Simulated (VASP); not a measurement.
# HfSiO4 (I4_1/amd) in VASP: single point with PBE

Aim: the single point of HfSiO4 with PBE.

Everything below comes from runs of VASP 6.6.1. Logs are shortened: lines on timing, memory, paths and dates and some standing lists are left out, and cuts for length are marked.

## Step 1: The cell of the first run

It takes space group I4_1/amd (No. 141, tetragonal). Conventional cell: a = 6.572 Å, b = 6.572 Å, c = 5.963 Å, α = 90.00°, β = 90.00°, γ = 90.00°. Within 2.8 Å of Hf (site symmetry -4m2) lie 8 O at 2.11 to 2.26 Å. Within 2.2 Å of Si (site symmetry -4m2) lie 4 O at 1.63 Å. O (site symmetry m) has 1 Si at 1.63 Å and 2 Hf at 2.11 to 2.26 Å within 2.3 Å.

## Step 2: Single point, PBE

Contents of INCAR:

```
SYSTEM = HfSiO4
PREC = Accurate
ENCUT = 520
EDIFF = 1E-6
ISMEAR = -1
SIGMA = 0.02
LREAL = .False.
LASPH = .True.
NELM = 80
ALGO = Normal
ISIF = 2
LWAVE = .False.
LCHARG = .False.
GGA = PE
NBANDS = 50
```

Contents of KPOINTS:

```
regular mesh
0
Gamma
  7 7 7
  0 0 0
```

Contents of POSCAR:

```
HfSiO4
1.0
   -3.2862500000      3.2862500000      2.9816000000
    3.2862500000     -3.2862500000      2.9816000000
    3.2862500000      3.2862500000     -2.9816000000
Hf Si O
2 2 8
Direct
    0.7500000000      0.2500000000      0.5000000000
    0.0000000000      0.0000000000      0.0000000000
    0.2500000000      0.7500000000      0.5000000000
    0.5000000000      0.5000000000      0.0000000000
    0.1340001784      0.3192780827      0.8147220957
    0.0692780827      0.7545559870      0.6852779043
    0.5045559870      0.3192780827      0.1852779043
    0.0692780827      0.3840001784      0.3147220957
    0.6159998216      0.9307219173      0.6852779043
    0.6807219173      0.8659998216      0.1852779043
    0.2454440130      0.9307219173      0.3147220957
    0.6807219173      0.4954440130      0.8147220957
```

Potentials or basis: VASP PAW PBE potentials, release 64 (Hf_pv, Si, O).

The run is started by

```sh
> cat potpaw_PBE.64/Hf_pv/POTCAR potpaw_PBE.64/Si/POTCAR potpaw_PBE.64/O/POTCAR > POTCAR
> mpirun -np 1 vasp_std > vasp.out
```

OUTCAR:

```text
SYSTEM = HfSiO4
   PREC = Accurate
   ENCUT = 520
   EDIFF = 1E-6
   ISMEAR = -1
   LREAL = .False.
   LASPH = .True.
   NELM = 80
   ISIF = 2
   GGA = PE

 ion  position               nearest neighbor table
   1  0.750  0.250  0.500-   5 2.11   7 2.11  10 2.11  12 2.11   8 2.26   9 2.26   6 2.26  11 2.26
                             3 2.98   3 2.98   2 3.61   2 3.61   2 3.61   2 3.61
   2  0.000  0.000  0.000-   6 2.11   8 2.11   9 2.11  11 2.11  10 2.26   5 2.26   7 2.26  12 2.26
                             4 2.98   4 2.98   1 3.61   1 3.61   1 3.61   1 3.61
   3  0.250  0.750  0.500-   6 1.63  11 1.63   9 1.63   8 1.63   1 2.98   1 2.98
   4  0.500  0.500  0.000-   7 1.63  12 1.63  10 1.63   5 1.63   2 2.98   2 2.98
   5  0.134  0.319  0.815-   4 1.63   1 2.11   2 2.26
   6  0.069  0.755  0.685-   3 1.63   2 2.11   1 2.26
   7  0.505  0.319  0.185-   4 1.63   1 2.11   2 2.26
   8  0.069  0.384  0.315-   3 1.63   2 2.11   1 2.26
   9  0.616  0.931  0.685-   3 1.63   2 2.11   1 2.26
  10  0.681  0.866  0.185-   4 1.63   1 2.11   2 2.26
  11  0.245  0.931  0.315-   3 1.63   2 2.11   1 2.26
  12  0.681  0.495  0.815-   4 1.63   1 2.11   2 2.26

  LATTYP: Found a body centered tetragonal cell.
 ALAT       =     6.5725000000
 C/A-ratio  =     0.9072955496

  Lattice vectors:

 A1 = (  -3.2862500000,   3.2862500000,   2.9816000000)
 A2 = (   3.2862500000,  -3.2862500000,   2.9816000000)
 A3 = (   3.2862500000,   3.2862500000,  -2.9816000000)

Analysis of symmetry for initial positions (statically):
=====================================================================
 Subroutine PRICEL returns:
 Original cell was already a primitive cell.

 Routine SETGRP: Setting up the symmetry group for a
 body centered tetragonal supercell.

 Subroutine GETGRP returns: Found 16 space group operations
 (whereof  8 operations were pure point group operations)
 out of a pool of 16 trial point group operations.

The static configuration has the point symmetry D_2d.
 The point group associated with its full space group is D_4h.

Analysis of symmetry for dynamics (positions and initial velocities):
=====================================================================
 Subroutine PRICEL returns:
 Original cell was already a primitive cell.

 Routine SETGRP: Setting up the symmetry group for a
 body centered tetragonal supercell.

 Subroutine GETGRP returns: Found 16 space group operations
 (whereof  8 operations were pure point group operations)
 out of a pool of 16 trial point group operations.

The dynamic configuration has the point symmetry D_2d.
 The point group associated with its full space group is D_4h.

 Subroutine INISYM returns: Found 16 space group operations
 (whereof  8 operations are pure point group operations),
 and found     1 'primitive' translations

----------------------------------------------------------------------------------------

                                     Primitive cell

  volume of cell :     128.7984

  direct lattice vectors                    reciprocal lattice vectors
    -3.286250000  3.286250000  2.981600000     0.000000000  0.152149106  0.167695197
     3.286250000 -3.286250000  2.981600000     0.152149106  0.000000000  0.167695197
     3.286250000  3.286250000 -2.981600000     0.152149106  0.152149106  0.000000000

  length of vectors
     5.521667926  5.521667926  5.521667926     0.226431070  0.226431070  0.215171329

  position of ions in fractional coordinates (direct lattice)
     0.750000000  0.250000000  0.500000000
     0.000000000  0.000000000  0.000000000
     0.250000000  0.750000000  0.500000000
     0.500000000  0.500000000  0.000000000
     0.134000178  0.319278083  0.814722096
     0.069278083  0.754555987  0.685277904
     0.504555987  0.319278083  0.185277904
     0.069278083  0.384000178  0.314722096
     0.615999822  0.930721917  0.685277904
     0.680721917  0.865999822  0.185277904
     0.245444013  0.930721917  0.314722096
     0.680721917  0.495444013  0.814722096

  ion indices of the primitive-cell ions
   primitive index   ion index
                 1           1
                 2           2
                 3           3
                 4           4
                 5           5
                 6           6
                 7           7
                 8           8
                 9           9
                10          10
                11          11
                12          12

----------------------------------------------------------------------------------------

 KPOINTS: regular mesh

Automatic generation of k-mesh.
 Grid dimensions read from file:
 generate k-points for:    7    7    7

 Generating k-lattice:

  Cartesian coordinates                     Fractional coordinates (reciprocal lattice)
     0.000000000  0.021735587  0.023956457     0.142857143  0.000000000  0.000000000
     0.021735587  0.000000000  0.023956457     0.000000000  0.142857143  0.000000000
     0.021735587  0.021735587  0.000000000     0.000000000  0.000000000  0.142857143

  Length of vectors
     0.032347296  0.032347296  0.030738761

  Shift w.r.t. Gamma in fractional coordinates (k-lattice)
     0.000000000  0.000000000  0.000000000

 Subroutine IBZKPT returns following result:
 ===========================================

 Found     40 irreducible k-points:

 Following reciprocal coordinates:
            Coordinates               Weight
  0.000000  0.000000  0.000000      1.000000
  0.142857 -0.000000  0.000000      8.000000
  0.285714 -0.000000  0.000000      8.000000
  0.428571 -0.000000  0.000000      8.000000
  0.142857  0.142857  0.000000      8.000000
  0.285714  0.142857  0.000000     16.000000
[... 16 lines left out ...]
 -0.142857  0.285714  0.142857      8.000000
 -0.428571  0.428571  0.142857      8.000000
 [... further k-points ...]
   k-points           NKPTS =     40   k-points in BZ     NKDIM =     40   number of bands    NBANDS=     50
   number of dos      NEDOS =    301   number of ions     NIONS =     12
   total plane-waves  NPLWV =  74088
   dimension x,y,z NGX =    42 NGY =   42 NGZ =   42
   dimension x,y,z NGXF=    84 NGYF=   84 NGZF=   84
   ions per type =               2   2   8
   NGX,Y,Z   is equivalent  to a cutoff of  12.65, 12.65, 12.65 a.u.
   NGXF,Y,Z  is equivalent  to a cutoff of  25.29, 25.29, 25.29 a.u.
 SYSTEM =  HfSiO4
   PREC   = accura    normal or accurate (medium, high low for compatibility)
   ISTART =      0    job   : 0-new  1-cont  2-samecut
   ICHARG =      2    charge: 1-file 2-atom 10-const
   ISPIN  =      1    spin polarized calculation?
   LNONCOLLINEAR =      F non collinear calculations
   LSORBIT =      F    spin-orbit coupling
   LASPH  =      T    aspherical Exc in radial PAW
   ENCUT  =  520.0 eV  38.22 Ry    6.18 a.u.  10.27 10.27 10.27*2*pi/ulx,y,z
   NELM   =     80;   NELMIN=  2; NELMDL= -5     # of ELM steps
   EDIFF  = 0.1E-05   stopping-criterion for ELM
   LREAL  =      F    real-space projection
   EDIFFG = 0.1E-04   stopping-criterion for IOM
   NSW    =      0    number of steps for IOM
   IBRION =     -1    ionic relax: 0-MD 1-quasi-New 2-CG
   NFREE  =      0    steps in history (QN), initial steepest desc. (CG)
   ISIF   =      2    stress and relaxation
   ISYM   =      2    0-nonsym 1-usesym 2-fastsym
   POTIM  = 0.5000    time-step for ionic-motion
   TEBEG  =    0.0;   TEEND  =   0.0 temperature during run
   PSTRESS=    0.0 pullay stress
   NELECT =      76.0000    total number of electrons
   NUPDOWN=      -1.0000    fix difference up-down
   EMIN   =  10.00;   EMAX   =-10.00  energy-range for DOS
   EFERMI =   0.00;   METHOD = LEGACY
   ISMEAR =    -1;   SIGMA  =   0.02  broadening in eV -4-tet -1-fermi 0-gaus
   EFERMI_NEDOS =   21; number of points for ismear=-14 and -15
   IALGO  =     38    algorithm
   IMIX   =      4    mixing-type and parameters
     AMIX     =   0.40;   BMIX     =  1.00
     AMIX_MAG =   1.60;   BMIX_MAG =  1.00
  volume/ion in A,a.u.               =      10.73        72.43
  Fermi-wavevector in a.u.,A,eV,Ry     =   1.373122  2.594825 25.653301  1.885464
  Thomas-Fermi vector in A             =   2.498668
   LORBIT       =      0    0 simple, 1 ext, 2 COOP (PROOUT), +10 PAW based schemes
   GGA     = PE    functional components
   LHFCALC =     F    Hartree Fock is set to
   AEXX    =    0.0000 exact exchange contribution
   IVDW    =     0    specifies the selected vdW correction
   LEPSILON=     F    determine dielectric tensor
   LRPA    =     F    only Hartree local field effects (RPA)
 non-spin polarized calculation
  energy-cutoff  :      520.00
  volume of cell :      128.80
 maximum number of plane-waves:      3487
 NGX is ok and might be reduce to    42
   NGX = 21   NGY = 21   NGZ = 21

 number of electron      76.0000001 magnetization

 Free energy of the ion-electron system (eV)
  ---------------------------------------------------
  ext. energy  EPLUGINS =         0.00000000
  ---------------------------------------------------
  free energy    TOTEN  =      -108.61473623 eV

  energy without entropy =     -108.61473623  energy(sigma->0) =     -108.61473623

 E-fermi :   3.7769     XC(G=0): -11.0965

 val. band max:        3.3127948430   @ k =   0.0000   0.0000   0.0000
 cond. band min:       8.7326346798   @ k =   0.2857   0.2857   0.1429
 fundamental gap:      5.4198398368
 Fermi energy:         3.7768938831

 k-point     1 :       0.0000    0.0000    0.0000
  band No.  band energies     occupation
      1     -25.9955      2.00000
      2     -25.9955      2.00000
      3     -25.9227      2.00000
      4     -25.9104      2.00000
      5     -25.8149      2.00000
      6     -25.8149      2.00000
[... 42 lines left out ...]
     49      12.6123      0.00000
     50      13.1266      0.00000

 k-point     2 :       0.1429   -0.0000    0.0000
  band No.  band energies     occupation
      1     -25.9967      2.00000
      2     -25.9948      2.00000
      3     -25.9182      2.00000
      4     -25.9145      2.00000
      5     -25.8179      2.00000
      6     -25.8139      2.00000
[... 42 lines left out ...]
     49      12.5373      0.00000
     50      13.0881      0.00000

 k-point     3 :       0.2857   -0.0000    0.0000
  band No.  band energies     occupation
      1     -25.9994      2.00000
      2     -25.9909      2.00000
      3     -25.9367      2.00000
      4     -25.8948      2.00000
      5     -25.8274      2.00000
      6     -25.8115      2.00000
[... 42 lines left out ...]
     49      12.3578      0.00000
     50      12.9413      0.00000

 k-point     4 :       0.4286   -0.0000    0.0000
  band No.  band energies     occupation
      1     -26.0016      2.00000
      2     -25.9812      2.00000
      3     -25.9585      2.00000
      4     -25.8696      2.00000
      5     -25.8441      2.00000
      6     -25.8097      2.00000
[... 999 lines left out ...]
 k-point    23 :      -0.1429    0.2857    0.1429
  band No.  band energies     occupation
      1     -26.0009      2.00000
      2     -25.9760      2.00000
      3     -25.9578      2.00000
      4     -25.8680      2.00000
      5     -25.8469      2.00000
      6     -25.8103      2.00000
[... 42 lines left out ...]
     49      12.7870      0.00000
     50      13.2362      0.00000

 k-point    24 :      -0.4286    0.4286    0.1429
  band No.  band energies     occupation
      1     -25.9997      2.00000
      2     -25.9843      2.00000
      3     -25.9311      2.00000
      4     -25.8911      2.00000
      5     -25.8373      2.00000
      6     -25.8180      2.00000
[... 42 lines left out ...]
     49      12.7590      0.00000
     50      13.0000      0.00000

 [... further k-points ...]
[... 5 lines left out ...]
  --------------------------------------------------------------------------------------
  -------------------------------------------------------------------------------------
  Total        3.9710139      3.9710139      4.8203919      0.0000000      0.0000000      0.0000000
  in kB       49.3970958     49.3970958     59.9628630      0.0000000      0.0000000      0.0000000
  external PRESSURE =      52.9190182 kB  Pullay stress =       0.0000000 kB

 VOLUME and BASIS-vectors are now :
 -----------------------------------------------------------------------------
  energy-cutoff  :      520.00
  volume of cell :      128.80
      direct lattice vectors                 reciprocal lattice vectors
    -3.286250000  3.286250000  2.981600000     0.000000000  0.152149106  0.167695197
     3.286250000 -3.286250000  2.981600000     0.152149106  0.000000000  0.167695197
     3.286250000  3.286250000 -2.981600000     0.152149106  0.152149106  0.000000000

 POSITION                                       TOTAL-FORCE (eV/Angst)
 -----------------------------------------------------------------------------------
     -0.00000      3.28625      1.49080        -0.000000      0.000000      0.000000
      0.00000      0.00000      0.00000        -0.000000      0.000000      0.000000
      3.28625     -0.00000      1.49080        -0.000000      0.000000      0.000000
      0.00000      0.00000      2.98160        -0.000000      0.000000      0.000000
      3.28625      2.06851     -1.07768         0.000000     -0.136924     -0.140194
      4.50399      0.00000      0.41312         0.136924      0.000000     -0.140194
     -0.00000      1.21774      1.90392        -0.000000      0.136924     -0.140194
      2.06851      0.00000      0.41312        -0.136924      0.000000     -0.140194
      3.28625      1.21774      2.56848        -0.000000      0.136924      0.140194
      1.21774      0.00000      4.05928         0.136924      0.000000      0.140194
      3.28625     -1.21774      2.56848        -0.000000     -0.136924      0.140194
      2.06851      3.28625      1.07768        -0.136924      0.000000      0.140194
 -----------------------------------------------------------------------------------
    total drift:                               -0.000000     -0.000000      0.000000

  FREE ENERGIE OF THE ION-ELECTRON SYSTEM (eV)
  ---------------------------------------------------
  free  energy   TOTEN  =      -108.6147362320 eV

  energy  without entropy=     -108.6147362320  energy(sigma->0) =     -108.61473623
```

It took 6.3 min on 1 thread of Intel Xeon Platinum 8375C at 2.90GHz (Ice Lake), shared host; peak memory 0.38 GiB.

What came out:

```yaml
Free_energy: -108.6147 eV
Pressure: 5.3 GPa
Largest_force: 0.196 eV/Å
Band_gap_on_the_k_mesh: 5.42 eV (least direct gap 5.80 eV)
```

Forces in eV/Å, atoms in the order of the input:
```
Hf   0.000  0.000  0.000
Hf   0.000  0.000  0.000
Si   0.000  0.000  0.000
Si   0.000  0.000  0.000
O    0.000 -0.137 -0.140
O    0.137  0.000 -0.140
O    0.000  0.137 -0.140
O   -0.137  0.000 -0.140
O    0.000  0.137  0.140
O    0.137  0.000  0.140
O    0.000 -0.137  0.140
O   -0.137  0.000  0.140
```

Stress tensor (GPa, compression positive):
```
4.94 0.00 0.00
0.00 4.94 0.00
0.00 0.00 6.00
```

Caveat: the cell stands under pressure; spin-orbit coupling is left out, which moves the levels of the heavy elements.
